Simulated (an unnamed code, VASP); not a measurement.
**O: VASP beside the unnamed code**

```xyz
16
Lattice="7.2177 0.0000 0.0000 0.0000 7.2177 0.0000 0.0000 0.0000 7.2177" Properties=species:S:1:pos:R:3 pbc="T T T"
O     0.6213    4.4930    0.8882
O     1.6739    3.9291    0.7699
O     2.2262    5.3866    5.2867
O     1.1401    5.7398    4.9036
O     2.4175    1.1788    4.8429
O     3.3134    1.9574    5.0485
O     6.1141    2.4687    6.5899
O     6.2776    2.3659    5.4036
O     5.4117    0.4730    2.8246
O     4.3037    0.7138    2.4192
O     4.6334    5.2894    7.1755
O     5.0124    5.1485    6.0427
O     1.9791   -0.0276    0.5330
O     1.1357    0.8263    0.4575
O     4.1526    4.8619    2.8585
O     4.6687    3.7878    3.0018
```

Alike in both runs: functional LDA; k mesh 1 × 1 × 1; occupations fermi-dirac, width 0.02 eV; collinear spin.

The unnamed code relaxed the structure, and its values are those at the end. VASP's run is a single point on that final structure, the one shown.

```csv
,VASP,unnamed code
version,VASP 6.6.1,unnamed code
potentials or method,"VASP PAW LDA potentials, release 64 (O_h)","scalar-relativistic, plane waves, PAW"
plane-wave cutoff (eV),1000,420
valence electrons in the cell,96,96
```

|  | VASP | unnamed code | unnamed code less VASP |
| --- | --- | --- | --- |
| rms of the force components (eV/Å) | 0.178 | 0.118 | -0.0597 |
| net moment per atom (μB) | 1.00 | 1.00 | 0.000 |
| size of the moment on the site where the two differ most (μB) | 0.62 | 0.54 | -0.074 |

LDA's correlation is that of Perdew and Zunger in VASP and of Perdew and Wang (1992) in the unnamed code. Site moments also hang on the region over which each program counts them. One of these differences is far larger than is usual between the two programs; its cause wasn't traced.

How long it took:

- unnamed code: 21 s of wall time on 1 thread of an Arm Neoverse V1, started by `dft run input.yaml --threads 1 --pin off --max-ram 3072MiB --backend cpu --events-out ev --progress --plain --runs-dir out`.

Each run was timed once on a host shared with other jobs, which can slow it. The unnamed code's time covers its whole relaxation, of 7 steps. The unnamed code was a development build.
